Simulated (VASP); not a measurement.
# Sr (Cmmm) in VASP: single point with PBE

Aim: the single point of Sr with PBE.

Program: VASP 6.6.1. These are calculated values, not measurements. Logs are shortened: lines on timing, memory, paths and dates and some standing lists are left out, and cuts for length are marked.

## 1. The cell of the first run

Symmetry: Cmmm, No. 65, orthorhombic system. Conventional cell: a = 3.697 Å, b = 7.040 Å, c = 5.444 Å, α = 90.00°, β = 90.00°, γ = 90.00°. Within 4.9 Å of Sr (site symmetry mmm) lie 6 Sr at 3.70 to 3.98 Å.

## 2. Single point, PBE (Ba replaced by Sr, lengths x 0.944, strained)

INCAR reads:

```
SYSTEM = Sr
ALGO = Fast ; EDIFF = 1E-6
ENCUT = 520 ; GGA = PE
ISIF = 2 ; ISMEAR = 0
LASPH = .TRUE. ; LCHARG = .FALSE.
LREAL = .FALSE. ; LWAVE = .FALSE.
NBANDS = 11 ; NELM = 100
PREC = Accurate ; SIGMA = 0.1
```

KPOINTS reads:

```
k-points
0
G
  12 12 8
  0 0 0
```

POSCAR reads:

```
Sr
1.0
    1.8485602523     -3.5201672930      0.0000000000
    1.8485602523      3.5201672930      0.0000000000
    0.0000000000      0.0000000000      5.4435365860
Sr
1
Direct
    0.0000000000      0.0000000000      0.0000000000
```

Potentials or basis: VASP PAW PBE potentials, release 64 (Sr_sv).

The run is started by

```sh
> cat potpaw_PBE.64/Sr_sv/POTCAR > POTCAR
> mpirun -np 1 vasp_std > vasp.out
```

OUTCAR:

```text
SYSTEM = Sr
   EDIFF = 1E-6
   ENCUT = 520
   GGA = PE
   ISIF = 2
   ISMEAR = 0
   LASPH = .TRUE.
   LREAL = .FALSE.
   NELM = 100
   PREC = Accurate

 ion  position               nearest neighbor table
   1  0.000  0.000  0.000-

  LATTYP: Found a base centered orthorhombic cell.
 ALAT       =     3.6971205046
 B/A-ratio  =     1.9042751182
 C/A-ratio  =     1.4723719660

  Lattice vectors:

 A1 = (   1.8485602523,  -3.5201672930,   0.0000000000)
 A2 = (   1.8485602523,   3.5201672930,   0.0000000000)
 A3 = (   0.0000000000,   0.0000000000,   5.4435365860)

Analysis of symmetry for initial positions (statically):
=====================================================================
 Subroutine PRICEL returns:
 Original cell was already a primitive cell.

 Routine SETGRP: Setting up the symmetry group for a
 base centered orthorhombic supercell.

 Subroutine GETGRP returns: Found  8 space group operations
 (whereof  8 operations were pure point group operations)
 out of a pool of  8 trial point group operations.

The static configuration has the point symmetry D_2h.

Analysis of symmetry for dynamics (positions and initial velocities):
=====================================================================
 Subroutine PRICEL returns:
 Original cell was already a primitive cell.

 Routine SETGRP: Setting up the symmetry group for a
 base centered orthorhombic supercell.

 Subroutine GETGRP returns: Found  8 space group operations
 (whereof  8 operations were pure point group operations)
 out of a pool of  8 trial point group operations.

The dynamic configuration has the point symmetry D_2h.

 Subroutine INISYM returns: Found  8 space group operations
 (whereof  8 operations are pure point group operations),
 and found     1 'primitive' translations

----------------------------------------------------------------------------------------

                                     Primitive cell

  volume of cell :      70.8448

  direct lattice vectors                    reciprocal lattice vectors
     1.848560252 -3.520167293  0.000000000     0.270480770 -0.142038704  0.000000000
     1.848560252  3.520167293  0.000000000     0.270480770  0.142038704  0.000000000
     0.000000000  0.000000000  5.443536586     0.000000000  0.000000000  0.183704102

  length of vectors
     3.976022230  3.976022230  5.443536586     0.305507513  0.305507513  0.183704102

  position of ions in fractional coordinates (direct lattice)
     0.000000000  0.000000000  0.000000000

  ion indices of the primitive-cell ions
   primitive index   ion index
                 1           1

----------------------------------------------------------------------------------------

 KPOINTS: k-points

Automatic generation of k-mesh.
 Grid dimensions read from file:
 generate k-points for:   12   12    8

 Generating k-lattice:

  Cartesian coordinates                     Fractional coordinates (reciprocal lattice)
     0.022540064 -0.011836559  0.000000000     0.083333333  0.000000000  0.000000000
     0.022540064  0.011836559  0.000000000     0.000000000  0.083333333  0.000000000
     0.000000000  0.000000000  0.022963013     0.000000000  0.000000000  0.125000000

  Length of vectors
     0.025458959  0.025458959  0.022963013

  Shift w.r.t. Gamma in fractional coordinates (k-lattice)
     0.000000000  0.000000000  0.000000000

 Subroutine IBZKPT returns following result:
 ===========================================

 Found    215 irreducible k-points:

 Following reciprocal coordinates:
            Coordinates               Weight
  0.000000  0.000000  0.000000      1.000000
  0.083333  0.000000  0.000000      4.000000
  0.166667 -0.000000  0.000000      4.000000
  0.250000  0.000000  0.000000      4.000000
  0.333333  0.000000  0.000000      4.000000
  0.416667  0.000000  0.000000      4.000000
[... 16 lines left out ...]
  0.500000  0.166667  0.000000      4.000000
 -0.416667  0.166667  0.000000      4.000000
 [... further k-points ...]
   k-points           NKPTS =    215   k-points in BZ     NKDIM =    215   number of bands    NBANDS=     11
   number of dos      NEDOS =    301   number of ions     NIONS =      1
   total plane-waves  NPLWV =  36000
   dimension x,y,z NGX =    30 NGY =   30 NGZ =   40
   dimension x,y,z NGXF=    60 NGYF=   60 NGZF=   80
   ions per type =               1
   NGX,Y,Z   is equivalent  to a cutoff of  12.54, 12.54, 12.22 a.u.
   NGXF,Y,Z  is equivalent  to a cutoff of  25.09, 25.09, 24.43 a.u.
 SYSTEM =  Sr
   PREC   = accura    normal or accurate (medium, high low for compatibility)
   ISTART =      0    job   : 0-new  1-cont  2-samecut
   ICHARG =      2    charge: 1-file 2-atom 10-const
   ISPIN  =      1    spin polarized calculation?
   LNONCOLLINEAR =      F non collinear calculations
   LSORBIT =      F    spin-orbit coupling
   LASPH  =      T    aspherical Exc in radial PAW
   ENCUT  =  520.0 eV  38.22 Ry    6.18 a.u.   7.39  7.39 10.12*2*pi/ulx,y,z
   NELM   =    100;   NELMIN=  2; NELMDL= -5     # of ELM steps
   EDIFF  = 0.1E-05   stopping-criterion for ELM
   LREAL  =      F    real-space projection
   EDIFFG = 0.1E-04   stopping-criterion for IOM
   NSW    =      0    number of steps for IOM
   IBRION =     -1    ionic relax: 0-MD 1-quasi-New 2-CG
   NFREE  =      0    steps in history (QN), initial steepest desc. (CG)
   ISIF   =      2    stress and relaxation
   ISYM   =      2    0-nonsym 1-usesym 2-fastsym
   POTIM  = 0.5000    time-step for ionic-motion
   TEBEG  =    0.0;   TEEND  =   0.0 temperature during run
   PSTRESS=    0.0 pullay stress
   NELECT =      10.0000    total number of electrons
   NUPDOWN=      -1.0000    fix difference up-down
   EMIN   =  10.00;   EMAX   =-10.00  energy-range for DOS
   EFERMI =   0.00;   METHOD = LEGACY
   ISMEAR =     0;   SIGMA  =   0.10  broadening in eV -4-tet -1-fermi 0-gaus
   EFERMI_NEDOS =   21; number of points for ismear=-14 and -15
   IALGO  =     68    algorithm
   IMIX   =      4    mixing-type and parameters
     AMIX     =   0.40;   BMIX     =  1.00
     AMIX_MAG =   1.60;   BMIX_MAG =  1.00
  volume/ion in A,a.u.               =      70.84       478.08
  Fermi-wavevector in a.u.,A,eV,Ry     =   0.852391  1.610785  9.885589  0.726570
  Thomas-Fermi vector in A             =   1.968672
   LORBIT       =      0    0 simple, 1 ext, 2 COOP (PROOUT), +10 PAW based schemes
   GGA     = PE    functional components
   LHFCALC =     F    Hartree Fock is set to
   AEXX    =    0.0000 exact exchange contribution
   IVDW    =     0    specifies the selected vdW correction
   LEPSILON=     F    determine dielectric tensor
   LRPA    =     F    only Hartree local field effects (RPA)
 non-spin polarized calculation
 RMM-DIIS sequential band-by-band and
 Gauss-broadening in eV      SIGMA  =   0.10
  energy-cutoff  :      520.00
  volume of cell :       70.84
 maximum number of plane-waves:      1930
 NGX is ok and might be reduce to    30

 number of electron      10.0000000 magnetization

 Free energy of the ion-electron system (eV)
  ---------------------------------------------------
  ext. energy  EPLUGINS =         0.00000000
  ---------------------------------------------------
  free energy    TOTEN  =        -1.03385739 eV

  energy without entropy =       -1.02718684  energy(sigma->0) =       -1.03052211

 E-fermi :   0.6345     XC(G=0):  -6.4353

 val. band max:        0.6215201883   @ k =   0.5000   0.1667   0.5000
 cond. band min:       0.6548221608   @ k =   0.5000   0.3333   0.5000
 fundamental gap:      0.0333019725
 Fermi energy:         0.6344824127

 k-point     1 :       0.0000    0.0000    0.0000
  band No.  band energies     occupation
      1     -36.1591      2.00000
      2     -18.2162      2.00000
      3     -17.9435      2.00000
      4     -17.9080      2.00000
      5      -2.5311      2.00000
      6       0.9862      0.00000
      7       2.6234      0.00000
      8       3.1708      0.00000
      9       3.7668      0.00000
     10       4.9951      0.00000
     11       5.3369      0.00000

 k-point     2 :       0.0833    0.0000    0.0000
  band No.  band energies     occupation
      1     -36.1564      2.00000
      2     -18.2119      2.00000
      3     -17.9540      2.00000
      4     -17.9353      2.00000
      5      -2.3933      2.00000
      6       1.0889      0.00000
      7       2.6836      0.00000
      8       3.0088      0.00000
      9       3.5729      0.00000
     10       4.9857      0.00000
     11       5.4890      0.00000

 k-point     3 :       0.1667   -0.0000    0.0000
  band No.  band energies     occupation
      1     -36.1488      2.00000
      2     -18.2003      2.00000
      3     -18.0296      2.00000
      4     -17.9614      2.00000
      5      -1.9990      2.00000
      6       1.3755      0.00000
      7       2.5610      0.00000
      8       2.6669      0.00000
      9       3.5309      0.00000
     10       4.8536      0.00000
     11       5.9145      0.00000

 k-point     4 :       0.2500    0.0000    0.0000
  band No.  band energies     occupation
      1     -36.1383      2.00000
      2     -18.1843      2.00000
      3     -18.1435      2.00000
      4     -17.9836      2.00000
      5      -1.4054      2.00000
      6       1.6698      0.00000
      7       2.2462      0.00000
      8       2.3173      0.00000
      9       4.0717      0.00000
     10       4.6629      0.00000
     11       6.3772      0.00000
[... 239 lines left out ...]
 k-point    22 :       0.4167    0.1667    0.0000
  band No.  band energies     occupation
      1     -36.1172      2.00000
      2     -18.3315      2.00000
      3     -18.1512      2.00000
      4     -18.0710      2.00000
      5       0.4481      1.99161
      6       1.5357      0.00000
      7       1.9990      0.00000
      8       2.4350      0.00000
      9       3.5923      0.00000
     10       5.6297      0.00000
     11       6.3193      0.00000

 k-point    23 :       0.5000    0.1667    0.0000
  band No.  band energies     occupation
      1     -36.1218      2.00000
      2     -18.2751      2.00000
      3     -18.1578      2.00000
      4     -18.0774      2.00000
      5       0.1344      2.00000
      6       1.4595      0.00000
      7       2.0798      0.00000
      8       2.5635      0.00000
      9       3.6183      0.00000
     10       5.4728      0.00000
     11       6.4722      0.00000

 k-point    24 :      -0.4167    0.1667    0.0000
  band No.  band energies     occupation
      1     -36.1301      2.00000
      2     -18.1944      2.00000
      3     -18.1701      2.00000
      4     -18.0592      2.00000
      5      -0.4978      2.00000
      6       1.5081      0.00000
      7       2.1677      0.00000
      8       2.3764      0.00000
      9       3.8942      0.00000
     10       5.1455      0.00000
     11       6.5192      0.00000

 [... further k-points ...]

------------------------ aborting loop because EDIFF is reached ----------------------------------------

  FORCE on cell =-STRESS in cart. coord.  units (eV):
  Direction    XX          YY          ZZ          XY          YZ          ZX
  --------------------------------------------------------------------------------------
  -------------------------------------------------------------------------------------
  Total        1.8555550      0.6399111     -0.9442079      0.0000000      0.0000000      0.0000000
  in kB       41.9639488     14.4717878    -21.3535535      0.0000000      0.0000000      0.0000000
  external PRESSURE =      11.6940610 kB  Pullay stress =       0.0000000 kB

 VOLUME and BASIS-vectors are now :
 -----------------------------------------------------------------------------
  energy-cutoff  :      520.00
  volume of cell :       70.84
      direct lattice vectors                 reciprocal lattice vectors
     1.848560252 -3.520167293  0.000000000     0.270480770 -0.142038704  0.000000000
     1.848560252  3.520167293  0.000000000     0.270480770  0.142038704  0.000000000
     0.000000000  0.000000000  5.443536586     0.000000000  0.000000000  0.183704102

 POSITION                                       TOTAL-FORCE (eV/Angst)
 -----------------------------------------------------------------------------------
      0.00000      0.00000      0.00000         0.000000      0.000000      0.000000
 -----------------------------------------------------------------------------------
    total drift:                                0.000000     -0.000000     -0.000000

  FREE ENERGIE OF THE ION-ELECTRON SYSTEM (eV)
  ---------------------------------------------------
  free  energy   TOTEN  =        -1.0338573873 eV

  energy  without entropy=       -1.0271868368  energy(sigma->0) =       -1.03052211
```

It took 71 s on 1 thread of Intel Xeon 6975P-C (Granite Rapids), shared host; peak memory 0.3 GiB.

Results:

| Quantity | Value |
| --- | --- |
| Free energy | -1.0339 eV |
| Pressure | 1.2 GPa |
| Band gap on the k mesh | zero (bands 5 and 6 overlap by 1.37 eV) |

Caveat: the cell differs from its parent crystal (Ba replaced by Sr, lengths x 0.944, strained); the stress differs along the axes, from -2 to 4 GPa.

The gap in the log of VASP goes by the Fermi energy; the results here count the filled bands.